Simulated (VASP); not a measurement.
# Zn (P6_3/mmc) in VASP: single point with PBE

Aim: the single point of Zn with PBE.

Program: VASP 6.6.1. These are calculated values, not measurements. Logs are shortened: lines on timing, memory, paths and dates and some standing lists are left out, and cuts for length are marked.

## (1) The cell of the first run

It takes space group P6_3/mmc (No. 194, hexagonal). Conventional cell: a = 2.570 Å, b = 2.570 Å, c = 8.815 Å, α = 90.00°, β = 90.00°, γ = 120.00°. Within 3.4 Å of Zn (site symmetry -3m) lie 12 Zn at 2.57 to 2.66 Å. Within 3.4 Å of Zn (site symmetry -6m2) lie 12 Zn at 2.57 to 2.66 Å.

## (2) Single point, PBE

The input, INCAR:

```
ALGO = Normal
EDIFF = 1E-6
ENCUT = 500
GGA = PE
GGA_COMPAT = F
ISIF = 2
ISMEAR = -1
LASPH = T
LCHARG = F
LREAL = F
LWAVE = F
NBANDS = 32
NELM = 120
PREC = Accurate
SIGMA = 0.0242
```

The input, KPOINTS:

```
k-points
0
Gamma
  14 14 4
```

The input, POSCAR:

```
Zn
1.0
    1.2850155751      2.2257122646      0.0000000000
   -1.2850155751      2.2257122646      0.0000000000
    0.0000000000      0.0000000000      8.8146856397
Zn
4
Direct
    0.0000000000      0.0000000000      0.0000000000
    0.0000000000      0.0000000000      0.5000000000
    0.3333333333      0.3333333333      0.7500000000
    0.6666666667      0.6666666667      0.2500000000
```

Potentials or basis: VASP PAW PBE potentials, release 64 (Zn).

Started as:

```bash
$ cat potpaw_PBE.64/Zn/POTCAR > POTCAR
$ mpirun -np 1 vasp_std > vasp.out
```

OUTCAR:

```text
EDIFF = 1E-6
   ENCUT = 500
   GGA = PE
   ISIF = 2
   ISMEAR = -1
   LASPH = T
   LREAL = F
   NELM = 120
   PREC = Accurate

 ion  position               nearest neighbor table
   1  0.000  0.000  0.000-   3 2.66   4 2.66   4 2.66   4 2.66   3 2.66   3 2.66
   2  0.000  0.000  0.500-   3 2.66   4 2.66   4 2.66   4 2.66   3 2.66   3 2.66
   3  0.333  0.333  0.750-   1 2.66   2 2.66   1 2.66   2 2.66   1 2.66   2 2.66
   4  0.667  0.667  0.250-   1 2.66   2 2.66   1 2.66   2 2.66   1 2.66   2 2.66

  LATTYP: Found a hexagonal cell.
 ALAT       =     2.5700311502
 C/A-ratio  =     3.4297971988

  Lattice vectors:

 A1 = (   1.2850155751,  -2.2257122646,   0.0000000000)
 A2 = (   1.2850155751,   2.2257122646,   0.0000000000)
 A3 = (   0.0000000000,   0.0000000000,   8.8146856397)

Analysis of symmetry for initial positions (statically):
=====================================================================
 Subroutine PRICEL returns:
 Original cell was already a primitive cell.

 Routine SETGRP: Setting up the symmetry group for a
 hexagonal supercell.

 Subroutine GETGRP returns: Found 24 space group operations
 (whereof 12 operations were pure point group operations)
 out of a pool of 24 trial point group operations.

The static configuration has the point symmetry D_3d.
 The point group associated with its full space group is D_6h.

Analysis of symmetry for dynamics (positions and initial velocities):
=====================================================================
 Subroutine PRICEL returns:
 Original cell was already a primitive cell.

 Routine SETGRP: Setting up the symmetry group for a
 hexagonal supercell.

 Subroutine GETGRP returns: Found 24 space group operations
 (whereof 12 operations were pure point group operations)
 out of a pool of 24 trial point group operations.

The dynamic configuration has the point symmetry D_3d.
 The point group associated with its full space group is D_6h.

 Subroutine INISYM returns: Found 24 space group operations
 (whereof 12 operations are pure point group operations),
 and found     1 'primitive' translations

----------------------------------------------------------------------------------------

                                     Primitive cell
[... 90 lines left out ...]
   LNONCOLLINEAR =      F non collinear calculations
   LSORBIT =      F    spin-orbit coupling
   LASPH  =      T    aspherical Exc in radial PAW
   ENCUT  =  500.0 eV  36.75 Ry    6.06 a.u.   4.69  4.69 16.07*2*pi/ulx,y,z
   NELM   =    120;   NELMIN=  2; NELMDL= -5     # of ELM steps
   EDIFF  = 0.1E-05   stopping-criterion for ELM
   LREAL  =      F    real-space projection
   EDIFFG = 0.1E-04   stopping-criterion for IOM
   NSW    =      0    number of steps for IOM
   IBRION =     -1    ionic relax: 0-MD 1-quasi-New 2-CG
   NFREE  =      0    steps in history (QN), initial steepest desc. (CG)
   ISIF   =      2    stress and relaxation
   ISYM   =      2    0-nonsym 1-usesym 2-fastsym
   POTIM  = 0.5000    time-step for ionic-motion
   TEBEG  =    0.0;   TEEND  =   0.0 temperature during run
   PSTRESS=    0.0 pullay stress
   NELECT =      48.0000    total number of electrons
   NUPDOWN=      -1.0000    fix difference up-down
   EMIN   =  10.00;   EMAX   =-10.00  energy-range for DOS
   EFERMI =   0.00;   METHOD = LEGACY
   ISMEAR =    -1;   SIGMA  =   0.02  broadening in eV -4-tet -1-fermi 0-gaus
   EFERMI_NEDOS =   21; number of points for ismear=-14 and -15
   IALGO  =     38    algorithm
   IMIX   =      4    mixing-type and parameters
     AMIX     =   0.40;   BMIX     =  1.00
     AMIX_MAG =   1.60;   BMIX_MAG =  1.00
  volume/ion in A,a.u.               =      12.61        85.06
  Fermi-wavevector in a.u.,A,eV,Ry     =   1.610462  3.043332 35.287908  2.593588
  Thomas-Fermi vector in A             =   2.706008
   LORBIT       =      0    0 simple, 1 ext, 2 COOP (PROOUT), +10 PAW based schemes
   GGA     = PE    functional components
   LHFCALC =     F    Hartree Fock is set to
   AEXX    =    0.0000 exact exchange contribution
   IVDW    =     0    specifies the selected vdW correction
   LEPSILON=     F    determine dielectric tensor
   LRPA    =     F    only Hartree local field effects (RPA)
 non-spin polarized calculation
  energy-cutoff  :      500.00
  volume of cell :       50.42
 maximum number of plane-waves:      1296
   NGX =  9   NGY =  9   NGZ = 33

 number of electron      47.9999958 magnetization

 Free energy of the ion-electron system (eV)
  ---------------------------------------------------
  ext. energy  EPLUGINS =         0.00000000
  ---------------------------------------------------
  free energy    TOTEN  =        -3.84578480 eV

  energy without entropy =       -3.84512313  energy(sigma->0) =       -3.84545397

 E-fermi :   4.7670     XC(G=0): -12.5823

 val. band max:        4.7620269796   @ k =  -0.3571   0.2857   0.0000
 cond. band min:       4.8513769095   @ k =   0.3571   0.0714   0.0000
 fundamental gap:      0.0893499299
 Fermi energy:         4.7669813289

 k-point     1 :       0.0000    0.0000    0.0000
  band No.  band energies     occupation
      1      -7.4175      2.00000
      2      -5.6674      2.00000
      3      -5.6574      2.00000
      4      -4.8293      2.00000
      5      -3.7905      2.00000
      6      -3.6783      2.00000
[... 829 lines left out ...]
     31      11.0080      0.00000
     32      11.5255      0.00000

 [... further k-points ...]

------------------------ aborting loop because EDIFF is reached ----------------------------------------

  FORCE on cell =-STRESS in cart. coord.  units (eV):
  Direction    XX          YY          ZZ          XY          YZ          ZX
  --------------------------------------------------------------------------------------
  -------------------------------------------------------------------------------------
  Total        6.5387684      6.5387684      6.4874706      0.0000000      0.0000000     -0.0000000
  in kB      207.7745268    207.7745268    206.1444990      0.0000000      0.0000000     -0.0000000
  external PRESSURE =     207.2311842 kB  Pullay stress =       0.0000000 kB

 VOLUME and BASIS-vectors are now :
 -----------------------------------------------------------------------------
  energy-cutoff  :      500.00
  volume of cell :       50.42
      direct lattice vectors                 reciprocal lattice vectors
     1.285015575  2.225712265  0.000000000     0.389100342  0.224647187  0.000000000
    -1.285015575  2.225712265  0.000000000    -0.389100342  0.224647187  0.000000000
     0.000000000  0.000000000  8.814685640     0.000000000  0.000000000  0.113447041

 POSITION                                       TOTAL-FORCE (eV/Angst)
 -----------------------------------------------------------------------------------
      0.00000      0.00000      0.00000        -0.000000     -0.000000      0.000000
      0.00000      0.00000      4.40734        -0.000000     -0.000000      0.000000
      0.00000      1.48381      6.61101         0.000000      0.000000      0.000000
      0.00000      2.96762      2.20367         0.000000     -0.000000      0.000000
 -----------------------------------------------------------------------------------
    total drift:                               -0.000000      0.000000      0.000000

  FREE ENERGIE OF THE ION-ELECTRON SYSTEM (eV)
  ---------------------------------------------------
  free  energy   TOTEN  =        -3.8457848034 eV

  energy  without entropy=       -3.8451231287  energy(sigma->0) =       -3.84545397
```

OSZICAR:

```text
N       E                     dE             d eps       ncg     rms          rms(c)
DAV:   1     0.293453199075E+03    0.29345E+03   -0.22838E+04  4776   0.247E+03
DAV:   2     0.145933963016E+02   -0.27886E+03   -0.26338E+03  4616   0.405E+02
DAV:   3    -0.426032566209E+01   -0.18854E+02   -0.18676E+02  5240   0.116E+02
DAV:   4    -0.447678173149E+01   -0.21646E+00   -0.21639E+00  5064   0.140E+01
DAV:   5    -0.447708527842E+01   -0.30355E-03   -0.30354E-03  5312   0.458E-01    0.872E+00
DAV:   6    -0.389365590374E+01    0.58343E+00   -0.23860E+00  5368   0.270E+01    0.599E+00
DAV:   7    -0.385901855394E+01    0.34637E-01   -0.10218E-01  5392   0.491E+00    0.278E+00
DAV:   8    -0.384601453279E+01    0.13004E-01   -0.83618E-03  6152   0.341E+00    0.142E-01
DAV:   9    -0.384577501787E+01    0.23951E-03   -0.16547E-03  6848   0.158E+00    0.526E-02
DAV:  10    -0.384578370157E+01   -0.86837E-05   -0.48916E-04  6808   0.676E-01    0.282E-02
DAV:  11    -0.384578379966E+01   -0.98088E-07   -0.22064E-04  5576   0.473E-01    0.920E-03
DAV:  12    -0.384578487120E+01   -0.10715E-05   -0.24995E-05  5128   0.915E-02    0.310E-03
DAV:  13    -0.384578480343E+01    0.67768E-07   -0.35001E-06  4296   0.467E-02
   1 F= -.38457848E+01 E0= -.38454540E+01  d E =-.661675E-03
```

Wall time 89 s (1 thread of Intel Xeon 8481C, shared host); peak memory 0.21 GiB.

What came out:

| Quantity | Value |
| --- | --- |
| Free energy | -3.8458 eV |
| Pressure | 20.7 GPa |
| Band gap on the k mesh | zero (bands 24 and 25 overlap by 3.22 eV) |

Levels at points of the mesh, in eV from the Fermi level:
```tsv
k point	band 21	band 22	band 23	band 24	band 25	band 26	band 27	band 28
(0.00, 0.00, 0.00)	-7.74	-7.56	-7.56	-4.35	-1.97	6.88	6.88	18.19
(0.50, 0.00, 0.00)	-3.89	-3.22	-2.76	-2.35	-0.08	-0.07	4.08	4.28
(0.00, 0.00, 0.50)	-7.62	-7.62	-6.80	-6.80	1.55	1.55	13.00	13.00
(0.50, 0.00, 0.50)	-3.61	-3.61	-2.63	-2.63	0.71	0.71	2.27	2.27
```

Caveat: the cell stands under pressure.

The gap in the log of VASP goes by the Fermi energy; the results here count the filled bands.